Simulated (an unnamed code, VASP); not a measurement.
## OsSe: VASP beside the unnamed code

Contents of POSCAR:

```
OsSe
1.0
    0.0000000000      2.7546421506      2.7546421506
    2.7546421506      0.0000000000      2.7546421506
    2.7546421506      2.7546421506      0.0000000000
Os Se
1 1
Direct
    0.0000000000      0.0000000000      0.0000000000
    0.2500000000      0.2500000000      0.2500000000
```

INCAR.step1

```
SYSTEM = OsSe
PREC     = Accurate       ! precision mode
ENCUT    = 520            ! plane-wave cutoff, eV
ISMEAR   = 0              ! smearing method
SIGMA    = 0.05           ! smearing width, eV
LREAL    = .False.        ! projectors in reciprocal space
LASPH    = .True.         ! aspherical terms in the spheres
NELM     = 150            ! most SCF steps
ISPIN    = 2              ! spin polarisation
MAGMOM   = 1 0            ! initial moments
LMAXMIX  = 4              ! l up to which the mixer works
NBANDS   = 18             ! bands
GGA      = PE             ! functional
ALGO     = Normal         ! electronic algorithm
EDIFF    = 1E-4           ! SCF threshold, eV
LWAVE    = .True.         ! write WAVECAR
LCHARG   = .False.        ! write CHGCAR
```

Contents of INCAR.step2:

```
SYSTEM = OsSe
PREC     = Accurate       ! precision mode
ENCUT    = 520            ! plane-wave cutoff, eV
EDIFF    = 1E-6           ! SCF threshold, eV
ISMEAR   = 0              ! smearing method
SIGMA    = 0.05           ! smearing width, eV
LREAL    = .False.        ! projectors in reciprocal space
LASPH    = .True.         ! aspherical terms in the spheres
NELM     = 150            ! most SCF steps
ALGO     = Normal         ! electronic algorithm
ISIF     = 2              ! what is computed and relaxed
LWAVE    = .False.        ! write WAVECAR
LCHARG   = .True.         ! write CHGCAR
ISPIN    = 2              ! spin polarisation
MAGMOM   = 1 0            ! initial moments
LORBIT   = 11             ! projections on sites
LMAXMIX  = 4              ! l up to which the mixer works
METAGGA  = R2SCAN         ! meta-GGA
LMIXTAU  = .True.       
LELF     = .True.         ! ELF
LVHAR    = .True.       
NBANDS   = 18             ! bands
ISTART   = 1
```

The input KPOINTS:

```
regular mesh
0
Gamma
  10 10 10
  0 0 0
```

Input for the unnamed code:

```yaml
crystal:
  lattice:
    - [0.0, 2.7546421506, 2.7546421506]
    - [2.7546421506, 0.0, 2.7546421506]
    - [2.7546421506, 2.7546421506, 0.0]
  atoms:
    - { symbol: Os, position: [0.0, 0.0, 0.0], spin: 1.0 }
    - { symbol: Se, position: [0.25, 0.25, 0.25] }
basis:
  ecutwfc: 500
  ecutrho_ratio: 4
kpoints:
  mp_grid: { grid: [10, 10, 10] }
hamiltonian:
  xc: r2scan
scf:
  occupations: { method: gaussian, width: 0.05 }
output:
  forces: true
  stress: true
  eigenvalues: true
  populations: true
  write_density: true
  write_potential: true
  elf: true
  volumetric_format: npy
magnetization:
  spin_polarized: true
```

Alike in both runs: task single point; functional r2SCAN; k mesh 10 × 10 × 10; occupations gaussian, width 0.05 eV; collinear spin.

|  | VASP | unnamed code |
| --- | --- | --- |
| version | VASP 6.6.1 | unnamed code |
| potentials or method | VASP PAW PBE potentials, release 64 (Os, Se) | scalar-relativistic, plane waves, PAW |
| plane-wave cutoff (eV) | 520 | 500 |
| valence electrons in the cell | 14 | 32 |

|  | VASP | unnamed code | unnamed code less VASP |
| --- | --- | --- | --- |
| gap on the k mesh at the Fermi level (eV) | none | none | - |
| pressure (GPa) | -2.7 | -3.3 | -0.61 |
| net moment per atom (μB) | 0.07 | 0.07 | +0.002 |
| size of the moment on the site where the two differ most (μB) | 0.13 | 0.10 | -0.026 |

VASP's potentials were made for PBE, not for r2SCAN. Site moments also hang on the region over which each program counts them. A gap of «none» marks a metal or a gap that the smearing closes. With one functional, cell and mesh, what is left measures potentials, basis and numerics. VASP's potentials hold 14 valence electrons a cell and the unnamed code's 32, so a difference there can come from the potentials and not from the codes. The unnamed code's warnings: stability check not made.

Neither program's run includes spin-orbit coupling.

Run times:

- unnamed code: 10 s of wall time on 2 threads of an AMD EPYC 9R45 (Zen 5), started by `dft run input.yaml --threads 2 --pin off --max-ram 2662MiB --backend cpu --events-out ev --progress --plain --runs-dir out`.

Each run was timed once on a shared host, so it is rough. A time includes anything else that the run computed. The unnamed code was a development build. These times show the scale of the cost.
